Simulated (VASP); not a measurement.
NaH:

```
Na H
1.0
     1.62625   -4.65332    0.00000
     1.62625    4.65332    0.00000
     0.00000    0.00000    3.59188
Na H
2 2
Direct
  0.38685 0.61315 0.75000
  0.61315 0.38685 0.25000
  0.85650 0.14350 0.25000
  0.14350 0.85650 0.75000
```

```yaml
Program: VASP 6.6.1
Task: relaxation of cell and atoms
Functional: PBEsol
Potentials_or_basis: VASP PAW PBE potentials, release 64 (Na_sv, H)
Cutoff: 1130 eV
k_mesh: 8 × 8 × 6
Occupations: fermi-dirac, width 0.03 eV
Spin: no spin polarisation
```

At the start: pressure -0.5 GPa; volume 13.59 Å³/atom.

Problem. How do energy, volume and symmetry change on relaxing?

Solution. Over 11 steps the energy falls by 61.3 meV/atom and the volume is 14.12 Å³/atom (+3.9 %); space group Cmcm (No. 63, to 0.1 Å) before and after.

Step by step:
```
step  energy change (eV)  largest force (eV/Å)  pressure (GPa)  volume (Å³)
   1              0.0000                0.6696           -0.45        54.36
   2             -0.0778                0.5237           -0.28        54.05
   3             -0.1853                0.2159            0.33        53.22
   4             -0.1926                0.1490            0.60        52.90
   5             -0.2136                0.0785            0.41        53.45
   6             -0.2323                0.0723            0.04        54.61
   7             -0.2357                0.0663            0.06        54.73
   8             -0.2399                0.0604            0.17        55.06
   9             -0.2423                0.0501            0.05        55.59
  10             -0.2439                0.0340           -0.11        56.46
  11             -0.2453                0.0052            0.01        56.47
```

Final structure:
```xyz
4
Lattice="1.5925 -5.2142 0.0000 1.5925 5.2142 0.0000 0.0000 0.0000 3.4001" Properties=species:S:1:pos:R:3 pbc="T T T"
Na    1.5925    1.4144    2.5500
Na    1.5925   -1.4144    0.8500
H     1.5925   -3.8154    0.8500
H     1.5925    3.8154    2.5500
```

Caveat: the PAW data sets were made with another functional, which shifts forces and pressure a little.

Run time: the PBEsol cell relaxation behind this (4 atoms in its input) needed 16 min on one MPI rank of AMD EPYC 9R45 (Zen 5). Launch command: `mpirun -np 1 vasp_std > vasp.out`. The host was shared with other jobs, which can slow a run.
